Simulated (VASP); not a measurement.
## MoS2: single point with PBE+D3(BJ)

The system is MoS2.

```xyz
6
Lattice="3.1494 0.0000 0.0000 -1.5747 2.7274 0.0000 0.0000 0.0000 12.0932" Properties=species:S:1:pos:R:3 pbc="T T T"
Mo    1.5747    0.9091    3.0233
Mo    0.0000    1.8183    9.0699
S     1.5747    0.9091    7.5040
S     0.0000    1.8183    4.5892
S     1.5747    0.9091   10.6357
S     0.0000    1.8183    1.4574
```

| Quantity | Value |
| --- | --- |
| Program | VASP 6.6.1 |
| Task | single point |
| Functional | PBE |
| Dispersion | D3(BJ) |
| Potentials or basis | VASP PAW PBE potentials, release 64 (Mo_sv, S) |
| Cutoff | 500 eV |
| k mesh | 12 × 12 × 4 |
| Occupations | gaussian, width 0.02 eV |
| Spin | no spin polarisation |
| Dipole correction | no |
| Further INCAR settings | ALGO = Normal; EDIFF = 1e-06; NBANDS = 35 |

```yaml
Pressure: -0.2 GPa
Largest_force: 0.013 eV/Å
Band_gap_on_the_k_mesh: 0.80 eV (least direct gap 1.70 eV)
Dispersion_energy_per_atom: -0.437 eV
```

Forces in eV/Å, atoms in the order of the input:
```
Mo   0.000  0.000  0.000
Mo   0.000  0.000  0.000
S    0.000  0.000  0.013
S    0.000  0.000 -0.013
S    0.000  0.000 -0.013
S    0.000  0.000  0.013
```

Levels at points of the mesh, in eV from the valence-band top:
| k point | band 22 | band 23 | band 24 | band 25 | band 26 | band 27 | band 28 | band 29 | band 30 | band 31 |
| --- | --- | --- | --- | --- | --- | --- | --- | --- | --- | --- |
| (0.00, 0.00, 0.00) | -2.15 | -2.15 | -1.27 | -1.11 | 0.00 | 2.09 | 2.09 | 2.13 | 2.13 | 2.23 |
| (0.50, 0.00, 0.00) | -2.55 | -1.78 | -1.52 | -1.48 | -1.33 | 1.62 | 1.68 | 2.00 | 2.31 | 2.83 |
| (0.00, 0.00, 0.50) | -2.18 | -2.18 | -2.18 | -0.27 | -0.27 | 2.10 | 2.10 | 2.10 | 2.10 | 2.36 |
| (0.50, 0.00, 0.50) | -2.73 | -1.65 | -1.65 | -1.40 | -1.40 | 1.65 | 1.65 | 2.17 | 2.17 | 3.23 |

Wall time 2.7 min on 1 thread of Intel(R) Xeon(R) Processor (Emerald Rapids) (shared host), peak memory 0.32 GiB.

A k mesh can miss the band edges.
